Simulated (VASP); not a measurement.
# TiTe2 (P-3m1) in VASP: single point with PBE

Aim: the single point of TiTe2 with PBE.

Program: VASP 6.6.1. These are calculated values, not measurements. Logs are shortened: lines on timing, memory, paths and dates and some standing lists are left out, and cuts for length are marked.

## Step 1: The cell of the first run

Symmetry: P-3m1, No. 164, trigonal system. The conventional cell has a = 3.791 Å, b = 3.791 Å, c = 6.554 Å, α = 90.00°, β = 90.00°, γ = 120.00°. Ti (site symmetry -3m) has 6 Te at 2.77 Å within 3.6 Å. Within 3.6 Å of Te (site symmetry 3m) lie 3 Ti at 2.77 Å.

## Step 2: Single point, PBE, collinear spin, zero start

File INCAR:

```
PREC = Accurate
ENCUT = 500
EDIFF = 1E-6
ISMEAR = -1
SIGMA = 0.02
LREAL = False
LASPH = True
NELM = 200
ALGO = Normal
ISIF = 2
LWAVE = False
LCHARG = False
ISPIN = 2
MAGMOM = 0 0 0
LORBIT = 11
LMAXMIX = 4
GGA = PE
NBANDS = 23
GGA_COMPAT = False
```

File KPOINTS:

```
regular mesh
0
Gamma
  6 6 4
```

File POSCAR:

```
TiTe2
1.0
    3.7908320878      0.0000000000      0.0000000000
   -1.8954160439      3.2829568895      0.0000000000
    0.0000000000      0.0000000000      6.5541626300
Ti Te
1 2
Direct
    0.0000000000      0.0000000000      0.0000000000
    0.3333333333      0.6666666667      0.2578174199
    0.6666666667      0.3333333333      0.7421825801
```

Potentials or basis: VASP PAW PBE potentials, release 64 (Ti_sv, Te).

Started as:

```console
$ cat potpaw_PBE.64/Ti_sv/POTCAR potpaw_PBE.64/Te/POTCAR > POTCAR
$ mpirun -np 1 vasp_std > vasp.out
```

OUTCAR:

```text
PREC = Accurate
   ENCUT = 500
   EDIFF = 1E-6
   ISMEAR = -1
   LREAL = False
   LASPH = True
   NELM = 200
   ISIF = 2
   ISPIN = 2
   LORBIT = 11
   GGA = PE

 ion  position               nearest neighbor table
   1  0.000  0.000  0.000-   2 2.77   3 2.77   2 2.77   3 2.77   3 2.77   2 2.77
   2  0.333  0.667  0.258-   1 2.77   1 2.77   1 2.77
   3  0.667  0.333  0.742-   1 2.77   1 2.77   1 2.77

  LATTYP: Found a hexagonal cell.
 ALAT       =     3.7908320878
 C/A-ratio  =     1.7289509211

  Lattice vectors:

 A1 = (   3.7908320878,   0.0000000000,   0.0000000000)
 A2 = (  -1.8954160439,   3.2829568895,   0.0000000000)
 A3 = (   0.0000000000,   0.0000000000,   6.5541626300)

Analysis of symmetry for initial positions (statically):
=====================================================================
 Subroutine PRICEL returns:
 Original cell was already a primitive cell.

 Routine SETGRP: Setting up the symmetry group for a
 hexagonal supercell.

 Subroutine GETGRP returns: Found 12 space group operations
 (whereof 12 operations were pure point group operations)
 out of a pool of 24 trial point group operations.

The static configuration has the point symmetry D_3d.

Analysis of symmetry for dynamics (positions and initial velocities):
=====================================================================
 Subroutine PRICEL returns:
 Original cell was already a primitive cell.

 Routine SETGRP: Setting up the symmetry group for a
 hexagonal supercell.

 Subroutine GETGRP returns: Found 12 space group operations
 (whereof 12 operations were pure point group operations)
 out of a pool of 24 trial point group operations.

The dynamic configuration has the point symmetry D_3d.

Analysis of structural, dynamic, and magnetic symmetry:
=====================================================================
 Subroutine PRICEL returns:
 Original cell was already a primitive cell.

 Routine SETGRP: Setting up the symmetry group for a
 hexagonal supercell.

 Subroutine GETGRP returns: Found 12 space group operations
 (whereof 12 operations were pure point group operations)
 out of a pool of 24 trial point group operations.

The overall configuration has the point symmetry D_3d.

 Subroutine INISYM returns: Found 12 space group operations
 (whereof 12 operations are pure point group operations),
 and found     1 'primitive' translations

----------------------------------------------------------------------------------------

                                     Primitive cell

  volume of cell :      81.5675

  direct lattice vectors                    reciprocal lattice vectors
     3.790832088  0.000000000  0.000000000     0.263794327  0.152301726  0.000000000
    -1.895416044  3.282956889  0.000000000     0.000000000  0.304603452  0.000000000
     0.000000000  0.000000000  6.554162630     0.000000000  0.000000000  0.152574792

  length of vectors
     3.790832088  3.790832088  6.554162630     0.304603452  0.304603452  0.152574792

  position of ions in fractional coordinates (direct lattice)
     0.000000000  0.000000000  0.000000000
     0.333333333  0.666666667  0.257817420
     0.666666667  0.333333333  0.742182580

  ion indices of the primitive-cell ions
   primitive index   ion index
                 1           1
                 2           2
                 3           3

----------------------------------------------------------------------------------------

 KPOINTS: regular mesh

Automatic generation of k-mesh.
 Grid dimensions read from file:
 generate k-points for:    6    6    4

 Generating k-lattice:

  Cartesian coordinates                     Fractional coordinates (reciprocal lattice)
     0.043965721  0.025383621  0.000000000     0.166666667 -0.000000000  0.000000000
     0.000000000  0.050767242  0.000000000     0.000000000  0.166666667  0.000000000
     0.000000000  0.000000000  0.038143698     0.000000000  0.000000000  0.250000000

  Length of vectors
     0.050767242  0.050767242  0.038143698

  Shift w.r.t. Gamma in fractional coordinates (k-lattice)
     0.000000000  0.000000000  0.000000000

 Subroutine IBZKPT returns following result:
 ===========================================

 Found     24 irreducible k-points:

 Following reciprocal coordinates:
            Coordinates               Weight
  0.000000  0.000000  0.000000      1.000000
  0.166667  0.000000  0.000000      6.000000
  0.333333  0.000000  0.000000      6.000000
  0.500000  0.000000  0.000000      3.000000
  0.166667  0.166667  0.000000      6.000000
  0.333333  0.166667  0.000000     12.000000
[... 16 lines left out ...]
  0.333333  0.166667  0.500000     12.000000
  0.333333  0.333333  0.500000      2.000000
   k-points           NKPTS =     24   k-points in BZ     NKDIM =     24   number of bands    NBANDS=     23
   number of dos      NEDOS =    301   number of ions     NIONS =      3
   total plane-waves  NPLWV =  37632
   dimension x,y,z NGX =    28 NGY =   28 NGZ =   48
   dimension x,y,z NGXF=    56 NGYF=   56 NGZF=   96
   ions per type =               1   2
   NGX,Y,Z   is equivalent  to a cutoff of  12.28, 12.28, 12.18 a.u.
   NGXF,Y,Z  is equivalent  to a cutoff of  24.56, 24.56, 24.35 a.u.
 SYSTEM =  unknown system
   PREC   = accura    normal or accurate (medium, high low for compatibility)
   ISTART =      0    job   : 0-new  1-cont  2-samecut
   ICHARG =      2    charge: 1-file 2-atom 10-const
   ISPIN  =      2    spin polarized calculation?
   LNONCOLLINEAR =      F non collinear calculations
   LSORBIT =      F    spin-orbit coupling
   LASPH  =      T    aspherical Exc in radial PAW
   ENCUT  =  500.0 eV  36.75 Ry    6.06 a.u.   6.91  6.91 11.95*2*pi/ulx,y,z
   NELM   =    200;   NELMIN=  2; NELMDL= -5     # of ELM steps
   EDIFF  = 0.1E-05   stopping-criterion for ELM
   LREAL  =      F    real-space projection
   EDIFFG = 0.1E-04   stopping-criterion for IOM
   NSW    =      0    number of steps for IOM
   IBRION =     -1    ionic relax: 0-MD 1-quasi-New 2-CG
   NFREE  =      0    steps in history (QN), initial steepest desc. (CG)
   ISIF   =      2    stress and relaxation
   ISYM   =      2    0-nonsym 1-usesym 2-fastsym
   POTIM  = 0.5000    time-step for ionic-motion
   TEBEG  =    0.0;   TEEND  =   0.0 temperature during run
   PSTRESS=    0.0 pullay stress
   NELECT =      24.0000    total number of electrons
   NUPDOWN=      -1.0000    fix difference up-down
   EMIN   =  10.00;   EMAX   =-10.00  energy-range for DOS
   EFERMI =   0.00;   METHOD = LEGACY
   ISMEAR =    -1;   SIGMA  =   0.02  broadening in eV -4-tet -1-fermi 0-gaus
   EFERMI_NEDOS =   21; number of points for ismear=-14 and -15
   IALGO  =     38    algorithm
   IMIX   =      4    mixing-type and parameters
     AMIX     =   0.40;   BMIX     =  1.00
     AMIX_MAG =   1.60;   BMIX_MAG =  1.00
  volume/ion in A,a.u.               =      27.19       183.48
  Fermi-wavevector in a.u.,A,eV,Ry     =   1.088862  2.057651 16.131352  1.185621
  Thomas-Fermi vector in A             =   2.225053
   LORBIT       =     11    0 simple, 1 ext, 2 COOP (PROOUT), +10 PAW based schemes
   GGA     = PE    functional components
   LHFCALC =     F    Hartree Fock is set to
   AEXX    =    0.0000 exact exchange contribution
   IVDW    =     0    specifies the selected vdW correction
   LEPSILON=     F    determine dielectric tensor
   LRPA    =     F    only Hartree local field effects (RPA)
 spin polarized calculation
  energy-cutoff  :      500.00
  volume of cell :       81.57
 maximum number of plane-waves:      2094
   NGX = 13   NGY = 13   NGZ = 23

 number of electron      24.0000001 magnetization       0.0000365

 number of electron      24.0000001 magnetization      -0.0000019

 Free energy of the ion-electron system (eV)
  ---------------------------------------------------
  ext. energy  EPLUGINS =         0.00000000
  ---------------------------------------------------
  free energy    TOTEN  =       -16.20759377 eV

  energy without entropy =      -16.20571841  energy(sigma->0) =      -16.20665609

 E-fermi :   6.6309     XC(G=0):  -9.7671

 val. band max:        6.5994088676   @ k =   0.5000   0.0000   0.2500
 cond. band min:       6.6693047143   @ k =   0.5000   0.0000   0.0000
 fundamental gap:      0.0698958467
 Fermi energy:         6.6308665531

 spin component 1

 k-point     1 :       0.0000    0.0000    0.0000
  band No.  band energies     occupation
      1     -50.8515      1.00000
      2     -27.1086      1.00000
      3     -27.1086      1.00000
      4     -27.0741      1.00000
      5      -5.7169      1.00000
      6      -4.2733      1.00000
[... 15 lines left out ...]
     22      15.5247      0.00000
     23      16.7946      0.00000

 k-point     2 :       0.1667    0.0000    0.0000
  band No.  band energies     occupation
      1     -50.8508      1.00000
      2     -27.1188      1.00000
      3     -27.1110      1.00000
      4     -27.0717      1.00000
      5      -5.4203      1.00000
      6      -4.1266      1.00000
[... 15 lines left out ...]
     22      15.0786      0.00000
     23      15.1609      0.00000

 k-point     3 :       0.3333    0.0000    0.0000
  band No.  band energies     occupation
      1     -50.8494      1.00000
      2     -27.1391      1.00000
      3     -27.1156      1.00000
      4     -27.0670      1.00000
      5      -4.6570      1.00000
      6      -3.8335      1.00000
[... 15 lines left out ...]
     22      15.0387      0.00000
     23      15.7928      0.00000
[... 495 lines left out ...]
 k-point    23 :       0.3333    0.1667    0.5000
  band No.  band energies     occupation
      1     -50.8487      1.00000
      2     -27.1439      1.00000
      3     -27.1232      1.00000
      4     -27.0646      1.00000
      5      -3.9739      1.00000
      6      -3.8645      1.00000
[... 15 lines left out ...]
     22      14.7455      0.00000
     23      15.0718      0.00000

 k-point    24 :       0.3333    0.3333    0.5000
  band No.  band energies     occupation
      1     -50.8483      1.00000
      2     -27.1367      1.00000
      3     -27.1367      1.00000
      4     -27.0634      1.00000
      5      -3.7276      1.00000
      6      -3.7276      1.00000
[... 15 lines left out ...]
     22      16.4532      0.00000
     23      16.8221      0.00000
 Fermi energy:         6.6308665531

 spin component 2

 k-point     1 :       0.0000    0.0000    0.0000
  band No.  band energies     occupation
      1     -50.8515      1.00000
      2     -27.1086      1.00000
      3     -27.1086      1.00000
      4     -27.0741      1.00000
      5      -5.7169      1.00000
      6      -4.2733      1.00000
[... 15 lines left out ...]
     22      15.5247      0.00000
     23      16.7946      0.00000

 k-point     2 :       0.1667    0.0000    0.0000
  band No.  band energies     occupation
      1     -50.8508      1.00000
      2     -27.1188      1.00000
      3     -27.1110      1.00000
      4     -27.0717      1.00000
      5      -5.4203      1.00000
      6      -4.1266      1.00000
[... 15 lines left out ...]
     22      15.0786      0.00000
     23      15.1609      0.00000

 k-point     3 :       0.3333    0.0000    0.0000
  band No.  band energies     occupation
      1     -50.8494      1.00000
      2     -27.1391      1.00000
      3     -27.1156      1.00000
      4     -27.0670      1.00000
      5      -4.6570      1.00000
      6      -3.8335      1.00000
[... 15 lines left out ...]
     22      15.0387      0.00000
     23      15.7928      0.00000
[... 495 lines left out ...]
 k-point    23 :       0.3333    0.1667    0.5000
  band No.  band energies     occupation
      1     -50.8487      1.00000
      2     -27.1439      1.00000
      3     -27.1232      1.00000
      4     -27.0646      1.00000
      5      -3.9739      1.00000
      6      -3.8645      1.00000
[... 15 lines left out ...]
     22      14.7455      0.00000
     23      15.0718      0.00000

 k-point    24 :       0.3333    0.3333    0.5000
  band No.  band energies     occupation
      1     -50.8483      1.00000
      2     -27.1367      1.00000
      3     -27.1366      1.00000
      4     -27.0634      1.00000
      5      -3.7276      1.00000
      6      -3.7276      1.00000
[... 15 lines left out ...]
     22      16.4532      0.00000
     23      16.8221      0.00000

------------------------ aborting loop because EDIFF is reached ----------------------------------------

  FORCE on cell =-STRESS in cart. coord.  units (eV):
  Direction    XX          YY          ZZ          XY          YZ          ZX
  --------------------------------------------------------------------------------------
  -------------------------------------------------------------------------------------
  Total        0.2688528      0.2688528      0.6088243      0.0000000     -0.0000000      0.0000000
  in kB        5.2809033      5.2809033     11.9587463      0.0000000     -0.0000000      0.0000000
  external PRESSURE =       7.5068510 kB  Pullay stress =       0.0000000 kB

 VOLUME and BASIS-vectors are now :
 -----------------------------------------------------------------------------
  energy-cutoff  :      500.00
  volume of cell :       81.57
      direct lattice vectors                 reciprocal lattice vectors
     3.790832088  0.000000000  0.000000000     0.263794327  0.152301726  0.000000000
    -1.895416044  3.282956889  0.000000000     0.000000000  0.304603452  0.000000000
     0.000000000  0.000000000  6.554162630     0.000000000  0.000000000  0.152574792

 POSITION                                       TOTAL-FORCE (eV/Angst)
 -----------------------------------------------------------------------------------
      0.00000      0.00000      0.00000         0.000000      0.000000      0.000000
     -0.00000      2.18864      1.68978         0.000000     -0.000000      0.127683
      1.89542      1.09432      4.86439        -0.000000      0.000000     -0.127683
 -----------------------------------------------------------------------------------
    total drift:                               -0.000000     -0.000000      0.000000

  FREE ENERGIE OF THE ION-ELECTRON SYSTEM (eV)
  ---------------------------------------------------
  free  energy   TOTEN  =       -16.2075937680 eV

  energy  without entropy=      -16.2057184106  energy(sigma->0) =      -16.20665609

 total charge

# of ion       s       p       d       tot
------------------------------------------
    1        2.168   6.123   1.872  10.162
    2        1.382   2.000   0.037   3.418
    3        1.382   2.000   0.037   3.418
--------------------------------------------------
tot          4.931  10.122   1.946  16.999

 magnetization (x)

# of ion       s       p       d       tot
------------------------------------------
    1       -0.000  -0.000  -0.000  -0.000
    2       -0.000   0.000  -0.000   0.000
    3       -0.000   0.000  -0.000   0.000
--------------------------------------------------
tot         -0.000   0.000  -0.000  -0.000
```

Wall time 1.9 min (1 thread of Intel Xeon 8481C, shared host); peak memory 0.25 GiB.

What came out:

* Free energy: -16.2076 eV
* Pressure: 0.8 GPa
* Largest force: 0.128 eV/Å
* Band gap on the k mesh: zero (filled and empty bands overlap)
* Net moment: 0.00 μB per cell
* Valence electrons inside the program's atomic spheres: Ti 10.16; Te 3.42

Forces on the atoms (eV/Å):
```
Ti   0.000  0.000  0.000
Te   0.000  0.000  0.128
Te   0.000  0.000 -0.128
```

Stress tensor (GPa, compression positive):
```
0.53 0.00 0.00
0.00 0.53 0.00
0.00 0.00 1.20
```

Caveat: spin-orbit coupling is left out, which moves the levels of the heavy elements; this functional lacks dispersion, which binds layers or chains, so the pressure and a relaxed spacing across them are unreliable.

The gap in the log of VASP goes by the Fermi energy; the results here count the filled bands.